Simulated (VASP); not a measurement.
Runs of VASP 6.6.1 on Al4Co3Ni. The structure is that of space group Im-3m (No. 229), or close to it. The cells are those of the table. 

```csv
cell,k mesh,smearing,gap on the mesh (eV),pressure (GPa),moment (μB)
"a = 4.756 Å, angles 109.5°, 8 atoms",10 × 10 × 10,gaussian 0.1 eV,none,(a),0.52
"a = 4.963 Å, angles 109.5°, 8 atoms",4 × 4 × 4,gaussian 0.1 eV,none,0.1,1.06
"a = 4.963 Å, angles 109.5°, 8 atoms",6 × 6 × 6,gaussian 0.2 eV,none,-0.1,0.74
"a = 4.965, b = 4.962 Å, angles 109.7, 109.4, 109.3°, 8 atoms",6 × 6 × 6,gaussian 0.2 eV,none,-0.1,0.74
```

Alike in all rows: task single point; level PBE; potentials or basis VASP PAW PBE potentials, release 64 (Al, Ni, Co); spin collinear, ferromagnetic start; cutoff (eV) 520.

Task: Fill in the values left out.

Result: (a) 28.6.

Caveats: some runs use coarse meshes; the cell stands under pressure (at least some runs).

A gap of «none» marks levels without a gap at the run's occupations.

Time and hardware: 4 timed runs behind this (PBE single point; inputs of 8 atoms) took 4.3 to 16 min of wall time each, on 1 to 4 MPI ranks of AMD EPYC 7571 or virtual AMD Turin. Launch command of the longest: `mpirun -np 1 vasp_std > vasp.out`. The hosts were shared, so the times are rough.
